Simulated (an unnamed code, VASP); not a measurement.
**KReSe2: VASP beside the unnamed code**

Contents of INCAR:

```
SYSTEM = KReSe2
  PREC = Accurate
  ENCUT = 520
  EDIFF = 1E-7
  ISMEAR = -1
  SIGMA = 0.05
  LREAL = .False.
  LASPH = .True.
  NELM = 60
  ALGO = Normal
  ISIF = 2
  LWAVE = .False.
  LCHARG = .False.
  GGA = PE
  NBANDS = 22
```

The input KPOINTS:

```
Automatic mesh
0
Gamma
  8 8 8
  0 0 0
```

The input POSCAR:

```
KReSe2
1.0
    1.9641686774      1.1340133154      7.1306818159
   -1.9641686774      1.1340133154      7.1306818159
    0.0000000000     -2.2680266309      7.1306818159
K Re Se
1 1 2
Direct
    0.5000000000      0.5000000000      0.5000000000
    0.0000000000      0.0000000000      0.0000000000
    0.2667000000      0.2667000000      0.2667000000
    0.7333000000      0.7333000000      0.7333000000
```

Contents of input.yaml:

```yaml
crystal:
  lattice:
    - [1.9641686774, 1.1340133154, 7.1306818159]
    - [-1.9641686774, 1.1340133154, 7.1306818159]
    - [0.0, -2.2680266309, 7.1306818159]
  atoms:
    - { symbol: K, position: [0.5, 0.5, 0.5] }
    - { symbol: Re, position: [0.0, 0.0, 0.0] }
    - { symbol: Se, position: [0.2667, 0.2667, 0.2667] }
    - { symbol: Se, position: [0.7333, 0.7333, 0.7333] }
hamiltonian:
  xc: pbe
  pseudopotentials: { kind: paw }
kpoints:
  mp_grid: { grid: [8, 8, 8] }
scf:
  occupations: { method: fermi_dirac, width: 0.05 }
output:
  forces: true
  stress: true
  eigenvalues: true
```

Alike in both runs: task single point; functional PBE; k mesh 8 × 8 × 8; occupations fermi-dirac, width 0.05 eV; no spin polarisation.

|  | VASP | unnamed code |
| --- | --- | --- |
| version | VASP 6.6.1 | unnamed code |
| potentials or method | VASP PAW PBE potentials, release 64 (K_sv, Re, Se) | unnamed-code PAW |
| plane-wave cutoff (eV) | 520 | 420 |
| valence electrons in the cell | 28 | 56 |

The unnamed code gave:

```
gap on the k mesh at the Fermi level (eV)                     : none
pressure (GPa)                                                : -4.8
traceless stress, the component that is largest in VASP (GPa) : -0.09
rms of the force components (eV/Å)                            : 0.749
```

Question: Which values does VASP return?

Answer: gap on the k mesh at the Fermi level (eV): none; pressure (GPa): -4.7; traceless stress, the component that is largest in VASP (GPa): -0.09; rms of the force components (eV/Å): 0.755.

Atom by atom the forces differ by 0.005 eV/Å (rms over components). A gap of «none» marks a metal or a gap that the smearing closes. The functional is the same, so the differences come from potentials, cutoffs and numerics. VASP's potentials hold 28 valence electrons a cell and the unnamed code's 56, so a difference there can come from the potentials and not from the codes.

Neither program's run includes spin-orbit coupling.

Cost of the runs:

|  | VASP | unnamed code |
| --- | --- | --- |
| wall time | not given | 5.5 s |
| run on | 1 core | 2 threads |
| processor | Intel Xeon 8259CL | Arm Neoverse V2 |
| launch command | `mpirun -np 1 vasp_std > vasp.out` | `dft run input.yaml --threads 2 --pin off --max-ram 5120MiB --backend cpu --events-out ev --progress --plain --runs-dir out` |

Each run was timed once on a host shared with other jobs, which can slow it. A run may also have computed things that aren't shown. The unnamed code was a development build.
